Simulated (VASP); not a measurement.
# PbS (Cmcm) in VASP: single point with PBE

Aim: the single point of PbS with PBE.

Program: VASP 6.6.1. These are calculated values, not measurements. Logs are shortened: lines on timing, memory, paths and dates and some standing lists are left out, and cuts for length are marked.

## (1) The cell of the first run

Symmetry: Cmcm, No. 63, orthorhombic system. Conventional cell: a = 5.035 Å, b = 6.153 Å, c = 15.201 Å, α = 90.00°, β = 90.00°, γ = 90.00°. Pb (site symmetry m) has 5 S at 2.55 to 2.58 Å within 3.4 Å. Within 3.4 Å of Pb (site symmetry m2m) lie 5 S at 2.56 to 2.58 Å. S (site symmetry m) has 5 Pb at 2.55 to 2.58 Å within 3.4 Å. S (site symmetry m2m) has 5 Pb at 2.56 to 2.58 Å within 3.4 Å.

The cell was generated, and may not be a known phase.

## (2) Single point, PBE

INCAR

```
PREC = Accurate
ENCUT = 520
EDIFF = 1E-7
ISMEAR = 0
SIGMA = 0.1
LREAL = False
LASPH = True
NELM = 80
ALGO = Normal
ISIF = 2
LWAVE = False
LCHARG = False
GGA = PE
NBANDS = 72
```

KPOINTS

```
regular mesh
0
Gamma
  4 4 1
```

POSCAR

```
PbS
1.0
    2.5176431700     -3.0766423800      0.0000000000
    2.5176431700      3.0766423800      0.0000000000
    0.0000000000      0.0000000000     15.2009687200
Pb S
6 6
Direct
    0.2078974700      0.7921025300      0.5838657100
    0.7921025300      0.2078974700      0.4161342900
    0.2921958800      0.7078041200      0.2500000000
    0.7921025300      0.2078974700      0.0838657100
    0.2078974700      0.7921025300      0.9161342900
    0.7078041200      0.2921958800      0.7500000000
    0.7921025300      0.2078974700      0.5838657100
    0.2078974700      0.7921025300      0.4161342900
    0.7078041200      0.2921958800      0.2500000000
    0.2078974700      0.7921025300      0.0838657100
    0.7921025300      0.2078974700      0.9161342900
    0.2921958800      0.7078041200      0.7500000000
```

Potentials or basis: VASP PAW PBE potentials, release 64 (Pb_d, S).

The run is started by

```
> cat potpaw_PBE.64/Pb_d/POTCAR potpaw_PBE.64/S/POTCAR > POTCAR
> mpirun -np 1 vasp_std > vasp.out
```

OUTCAR:

```text
PREC = Accurate
   ENCUT = 520
   EDIFF = 1E-7
   ISMEAR = 0
   LREAL = False
   LASPH = True
   NELM = 80
   ISIF = 2
   GGA = PE

 ion  position               nearest neighbor table
   1  0.208  0.792  0.584-   8 2.55   7 2.56   7 2.57   7 2.57  12 2.58   6 3.57   6 3.57   2 3.61
                             2 3.62   2 3.62   6 3.98   6 3.98
   2  0.792  0.208  0.416-   7 2.55   8 2.56   8 2.57   8 2.57   9 2.58   3 3.57   3 3.57   1 3.61
                             1 3.62   1 3.62   3 3.98   3 3.98
   3  0.292  0.708  0.250-   9 2.56   9 2.57   9 2.57  10 2.58   8 2.58   4 3.57   2 3.57   4 3.57
                             2 3.57   2 3.98   4 3.98   4 3.98   2 3.98
   4  0.792  0.208  0.084-  11 2.55  10 2.56  10 2.57  10 2.57   9 2.58   3 3.57   3 3.57   5 3.61
                             5 3.62   5 3.62   3 3.98   3 3.98
   5  0.208  0.792  0.916-  10 2.55  11 2.56  11 2.57  11 2.57  12 2.58   6 3.57   6 3.57   4 3.61
                             4 3.62   4 3.62   6 3.98   6 3.98
   6  0.708  0.292  0.750-  12 2.56  12 2.57  12 2.57   7 2.58  11 2.58   5 3.57   1 3.57   5 3.57
                             1 3.57   1 3.98   5 3.98   1 3.98   5 3.98
   7  0.792  0.208  0.584-   2 2.55   1 2.56   1 2.57   1 2.57   6 2.58
   8  0.208  0.792  0.416-   1 2.55   2 2.56   2 2.57   2 2.57   3 2.58
   9  0.708  0.292  0.250-   3 2.56   3 2.57   3 2.57   4 2.58   2 2.58
  10  0.208  0.792  0.084-   5 2.55   4 2.56   4 2.57   4 2.57   3 2.58
  11  0.792  0.208  0.916-   4 2.55   5 2.56   5 2.57   5 2.57   6 2.58
  12  0.292  0.708  0.750-   6 2.56   6 2.57   6 2.57   1 2.58   5 2.58

  LATTYP: Found a base centered orthorhombic cell.
 ALAT       =     5.0352863400
 B/A-ratio  =     1.2220327395
 C/A-ratio  =     3.0188886378

  Lattice vectors:

 A1 = (   2.5176431700,  -3.0766423800,   0.0000000000)
 A2 = (   2.5176431700,   3.0766423800,   0.0000000000)
 A3 = (   0.0000000000,   0.0000000000,  15.2009687200)

Analysis of symmetry for initial positions (statically):
=====================================================================
 Subroutine PRICEL returns:
 Original cell was already a primitive cell.

 Routine SETGRP: Setting up the symmetry group for a
 base centered orthorhombic supercell.

 Subroutine GETGRP returns: Found  8 space group operations
 (whereof  4 operations were pure point group operations)
 out of a pool of  8 trial point group operations.

The static configuration has the point symmetry C_2h.
 The point group associated with its full space group is D_2h.

Analysis of symmetry for dynamics (positions and initial velocities):
=====================================================================
 Subroutine PRICEL returns:
 Original cell was already a primitive cell.

[... 127 lines left out ...]
   IALGO  =     38    algorithm
   IMIX   =      4    mixing-type and parameters
     AMIX     =   0.40;   BMIX     =  1.00
     AMIX_MAG =   1.60;   BMIX_MAG =  1.00
  volume/ion in A,a.u.               =      19.62       132.43
  Fermi-wavevector in a.u.,A,eV,Ry     =   1.307609  2.471022 23.263788  1.709840
  Thomas-Fermi vector in A             =   2.438332
   LORBIT       =      0    0 simple, 1 ext, 2 COOP (PROOUT), +10 PAW based schemes
   GGA     = PE    functional components
   LHFCALC =     F    Hartree Fock is set to
   AEXX    =    0.0000 exact exchange contribution
   IVDW    =     0    specifies the selected vdW correction
   LEPSILON=     F    determine dielectric tensor
   LRPA    =     F    only Hartree local field effects (RPA)
 non-spin polarized calculation
 Gauss-broadening in eV      SIGMA  =   0.10
  energy-cutoff  :      520.00
  volume of cell :      235.49
 maximum number of plane-waves:      6367
 NGX is ok and might be reduce to    30

 number of electron     120.0000032 magnetization

 Free energy of the ion-electron system (eV)
  ---------------------------------------------------
  ext. energy  EPLUGINS =         0.00000000
  ---------------------------------------------------
  free energy    TOTEN  =       -40.22376600 eV

  energy without entropy =      -40.22376599  energy(sigma->0) =      -40.22376600

 E-fermi :  10.2955     XC(G=0): -11.0208

 val. band max:        9.9158175921   @ k =   0.2500   0.2500   0.0000
 cond. band min:      10.6752540361   @ k =   0.5000  -0.0000   0.0000
 fundamental gap:      0.7594364440
 Fermi energy:        10.2955270073

 k-point     1 :       0.0000    0.0000    0.0000
  band No.  band energies     occupation
      1      -8.3195      2.00000
      2      -8.1111      2.00000
      3      -8.0513      2.00000
      4      -7.7419      2.00000
      5      -7.6646      2.00000
      6      -7.6389      2.00000
[... 514 lines left out ...]
     71      14.8525      0.00000
     72      15.5862      0.00000

------------------------ aborting loop because EDIFF is reached ----------------------------------------

  FORCE on cell =-STRESS in cart. coord.  units (eV):
  Direction    XX          YY          ZZ          XY          YZ          ZX
  --------------------------------------------------------------------------------------
  -------------------------------------------------------------------------------------
  Total       79.1505860     35.4685038     81.2004897      0.0000000      0.0000000      0.0000000
  in kB      538.5081262    241.3131534    552.4548299      0.0000000      0.0000000      0.0000000
  external PRESSURE =     444.0920365 kB  Pullay stress =       0.0000000 kB

 VOLUME and BASIS-vectors are now :
 -----------------------------------------------------------------------------
  energy-cutoff  :      520.00
  volume of cell :      235.49
      direct lattice vectors                 reciprocal lattice vectors
     2.517643170 -3.076642380  0.000000000     0.198598438 -0.162514826  0.000000000
     2.517643170  3.076642380  0.000000000     0.198598438  0.162514826  0.000000000
     0.000000000  0.000000000 15.200968720     0.000000000  0.000000000  0.065785281

 POSITION                                       TOTAL-FORCE (eV/Angst)
 -----------------------------------------------------------------------------------
      2.51764      1.79739      8.87532         0.000000     -0.614394      0.316173
      2.51764     -1.79739      6.32564         0.000000      0.614394     -0.316173
      2.51764      1.27868      3.80024         0.000000      0.255328      0.000000
      2.51764     -1.79739      1.27484         0.000000      0.614394      0.316173
      2.51764      1.79739     13.92613         0.000000     -0.614394     -0.316173
      2.51764     -1.27868     11.40073         0.000000     -0.255328      0.000000
      2.51764     -1.79739      8.87532         0.000000      0.588488      0.429780
      2.51764      1.79739      6.32564         0.000000     -0.588488     -0.429780
      2.51764     -1.27868      3.80024         0.000000     -0.485017      0.000000
      2.51764      1.79739      1.27484         0.000000     -0.588488      0.429780
      2.51764     -1.79739     13.92613         0.000000      0.588488     -0.429780
      2.51764      1.27868     11.40073         0.000000      0.485017      0.000000
 -----------------------------------------------------------------------------------
    total drift:                                0.000000      0.000000     -0.000000

  FREE ENERGIE OF THE ION-ELECTRON SYSTEM (eV)
  ---------------------------------------------------
  free  energy   TOTEN  =       -40.2237660046 eV

  energy  without entropy=      -40.2237659933  energy(sigma->0) =      -40.22376600
```

OSZICAR:

```text
N       E                     dE             d eps       ncg     rms          rms(c)
DAV:   1     0.163858775124E+04    0.16386E+04   -0.54993E+04  1008   0.198E+03
DAV:   2     0.235562809785E+03   -0.14030E+04   -0.13716E+04  1008   0.571E+02
DAV:   3    -0.192549945918E+02   -0.25482E+03   -0.24576E+03  1168   0.259E+02
DAV:   4    -0.417407922738E+02   -0.22486E+02   -0.22026E+02  1344   0.720E+01
DAV:   5    -0.425166496931E+02   -0.77586E+00   -0.77227E+00  1368   0.126E+01    0.306E+01
DAV:   6    -0.403115162343E+02    0.22051E+01   -0.43729E+00  1520   0.131E+01    0.182E+01
DAV:   7    -0.403296334097E+02   -0.18117E-01   -0.34279E+00  1560   0.669E+00    0.265E+00
DAV:   8    -0.402243765075E+02    0.10526E+00   -0.96754E-01  1464   0.604E+00    0.223E+00
DAV:   9    -0.402239856174E+02    0.39089E-03   -0.70976E-02  1376   0.147E+00    0.494E-01
DAV:  10    -0.402236170604E+02    0.36856E-03   -0.88318E-03  1480   0.533E-01    0.477E-01
DAV:  11    -0.402237589484E+02   -0.14189E-03   -0.65847E-04  1296   0.146E-01    0.195E-01
DAV:  12    -0.402237756558E+02   -0.16707E-04   -0.51535E-05  1416   0.369E-02    0.306E-02
DAV:  13    -0.402237712875E+02    0.43682E-05   -0.60621E-06  1496   0.231E-02    0.263E-02
DAV:  14    -0.402237653500E+02    0.59375E-05   -0.12207E-05  1368   0.258E-02    0.306E-03
DAV:  15    -0.402237659313E+02   -0.58129E-06   -0.15358E-06  1240   0.713E-03    0.347E-03
DAV:  16    -0.402237661506E+02   -0.21927E-06   -0.86180E-08   672   0.172E-03    0.180E-03
DAV:  17    -0.402237659122E+02    0.23843E-06   -0.55675E-08   680   0.243E-03    0.370E-04
DAV:  18    -0.402237660046E+02   -0.92448E-07   -0.16629E-08   672   0.121E-03
   1 F= -.40223766E+02 E0= -.40223766E+02  d E =-.112706E-07
```

stdout:

```text
POSCAR found type information on POSCAR PbS
 POSCAR found :  2 types and      12 ions
 scaLAPACK will be used
 LDA part: xc-table for (Slater+PW92), standard interpolation
 POSCAR, INCAR and KPOINTS ok, starting setup
 FFT: planning ... GRIDC
 FFT: planning ... GRID_SOFT
 FFT: planning ... GRID
 WAVECAR not read
 entering main loop
```

Run time: 3.1 min. Hardware: 1 thread of Intel Xeon Platinum 8259CL at 2.50GHz (Skylake/Cascade Lake), shared host; peak memory 0.36 GiB.

Results:

* Free energy: -40.2238 eV
* Pressure: 44.4 GPa
* Largest force: 0.729 eV/Å
* Band gap on the k mesh: 0.76 eV (least direct gap 0.84 eV)

Forces in eV/Å, atoms in the order of the input:
```
Pb   0.000 -0.614  0.316
Pb   0.000  0.614 -0.316
Pb   0.000  0.255  0.000
Pb   0.000  0.614  0.316
Pb   0.000 -0.614 -0.316
Pb   0.000 -0.255  0.000
S    0.000  0.588  0.430
S    0.000 -0.588 -0.430
S    0.000 -0.485  0.000
S    0.000 -0.588  0.430
S    0.000  0.588 -0.430
S    0.000  0.485  0.000
```

Stress tensor (GPa, compression positive):
```
53.85  0.00  0.00
 0.00 24.13  0.00
 0.00  0.00 55.25
```

Levels at points of the mesh, in eV from the valence-band top:
```tsv
k point	band 56	band 57	band 58	band 59	band 60	band 61	band 62	band 63	band 64	band 65
(0.00, 0.00, 0.00)	-3.08	-3.01	-2.85	-0.81	-0.63	1.45	1.95	1.99	2.60	2.77
(0.50, 0.00, 0.00)	-1.07	-1.04	-0.49	-0.48	-0.08	0.76	0.77	0.86	1.30	1.38
(0.50, 0.50, 0.00)	-3.90	-2.60	-2.52	-1.18	-0.87	1.36	2.53	3.33	3.41	4.07
```

Caveat: the stress differs along the axes, from 24 to 55 GPa; spin-orbit coupling is left out, which moves the levels of the heavy elements. A k mesh can miss the band edges.
